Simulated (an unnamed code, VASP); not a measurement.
# Two plane-wave programs on Hf

INCAR

```
  ALGO = Fast
  EDIFF = 1E-7
  EDIFFG = -0.04
  ENCUT = 600
  GGA = PS
  IBRION = 2
  ISIF = 3
  ISMEAR = 0
  LASPH = T
  LCHARG = F
  LREAL = F
  LWAVE = F
  NELM = 100
  NSW = 90
  PREC = Accurate
  SIGMA = 0.1
```

Contents of KPOINTS:

```
k-points
0
Gamma
  6 6 4
```

The input POSCAR:

```
Hf
1.0
    4.9093365659      0.0000000000      0.0000000000
   -2.4546682829      4.2516101818      0.0000000000
    0.0000000000      0.0000000000      4.8125558590
Hf
4
Direct
    0.0000000000      0.0000000000      0.2500000000
    0.0000000000      0.0000000000      0.7500000000
    0.3333333333      0.6666666667      0.7500000000
    0.6666666667      0.3333333333      0.2500000000
```

Input for the unnamed code:

```yaml
crystal:
  lattice:
    - [4.9093365659, 0.0, 0.0]
    - [-2.4546682829, 4.2516101818, 0.0]
    - [0.0, 0.0, 4.812555859]
  atoms:
    - { symbol: Hf, position: [0.0, 0.0, 0.25] }
    - { symbol: Hf, position: [0.0, 0.0, 0.75] }
    - { symbol: Hf, position: [0.3333333333, 0.6666666667, 0.75] }
    - { symbol: Hf, position: [0.6666666667, 0.3333333333, 0.25] }
basis:
  ecutwfc: 420
kpoints:
  mp_grid: { grid: [6, 6, 4] }
hamiltonian:
  xc: pbesol
scf:
  occupations: { method: gaussian, width: 0.1 }
  lower_state_search: "off"
output:
  forces: true
  stress: true
  eigenvalues: true
relax:
  adjacent_minimum: "off"
  f_tol: 0.04
  max_steps: 70
  cell: { stress_tol: 0.4 }
```

Alike in both runs: task relaxation of cell and atoms; functional PBEsol; k mesh 6 × 6 × 4; occupations gaussian, width 0.1 eV; no spin polarisation.

|  | VASP | unnamed code |
| --- | --- | --- |
| version | VASP 6.6.1 | unnamed code |
| potentials or method | VASP PAW PBE potentials, release 64 (Hf_pv) | scalar-relativistic, plane waves, PAW |
| plane-wave cutoff (eV) | 600 | 420 |
| valence electrons in the cell | 40 | 104 |

|  | VASP | unnamed code | unnamed code less VASP |
| --- | --- | --- | --- |
| gap on the k mesh at the Fermi level, each at its own relaxed structure (eV) | none | none | - |
| relaxed volume (Å³/atom) | 25.54 | 25.72 | +0.184 |
| relaxed length of the cell vector where the two differ most in proportion (Å) | 4.890 | 4.902 | +0.0121 |

VASP's potentials were made for PBE, not for PBEsol. A gap of «none» marks a metal or a gap that the smearing closes. VASP's potentials hold 40 valence electrons a cell and the unnamed code's 104, so a difference there can come from the potentials and not from the codes.

Spin-orbit coupling is off throughout.
